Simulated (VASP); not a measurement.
Input of a VASP 6.6.1 run:

Contents of POSCAR:

```
Ru
1.0
    2.7058000000      0.0000000000      0.0000000000
   -1.3529000000      2.3432915376      0.0000000000
    0.0000000000      0.0000000000      4.2819000000
Ru
2
Direct
    0.6666666667      0.3333333333      0.7500000000
    0.3333333333      0.6666666667      0.2500000000
```

File INCAR.step1:

```
  ALGO = Normal
  EDIFF = 1E-5
  ENCUT = 460
  GGA = PE
  GGA_COMPAT = F
  ISIF = 2
  ISMEAR = -1
  LASPH = T
  LREAL = F
  LWAVE = T
  NBANDS = 23
  NELM = 120
  PREC = Accurate
  SIGMA = 0.05
```

INCAR.step2

```
  AEXX = 0.25
  ALGO = Normal
  EDIFF = 1E-6
  ENCUT = 460
  GGA_COMPAT = F
  ISIF = 2
  ISMEAR = -1
  ISTART = 1
  LASPH = T
  LCHARG = T
  LELF = T
  LHFCALC = T
  LMIXTAU = T
  LREAL = F
  LVHAR = T
  LWAVE = F
  METAGGA = R2SCAN
  NBANDS = 23
  NELM = 120
  PREC = Accurate
  PRECFOCK = Normal
  SIGMA = 0.05
```

The input KPOINTS:

```
k-points
0
Gamma
  6 6 3
```

Potentials or basis: VASP PAW PBE potentials, release 64 (Ru_sv).

Run with:

```console
$ cat potpaw_PBE.64/Ru_sv/POTCAR > POTCAR
$ cp INCAR.step1 INCAR
$ mpirun -np 1 vasp_std > vasp.out
$ cp INCAR.step2 INCAR
$ mpirun -np 1 vasp_std > vasp.out
```

Task: Predict the band gap on the k mesh.

Result: Zero (bands 16 and 17 overlap by 4.55 eV).

Task: Predict the pressure.

Result: -14.3 GPa.

Stress tensor (GPa, compression positive):
```
-11.01   0.00   0.00
  0.00 -11.01   0.00
  0.00   0.00 -20.81
```

Caveat: the k points lie up to 0.49 Å⁻¹ apart, too coarse for converged energies and pressures of a metal; the PAW data sets were made with another functional, which shifts forces and pressure a little.

Timing: the r2SCAN0 single point behind this (2 atoms in its input) took 37 min on one MPI rank of AMD EPYC 7R43 (Zen 3). The host was shared, so the time is rough.
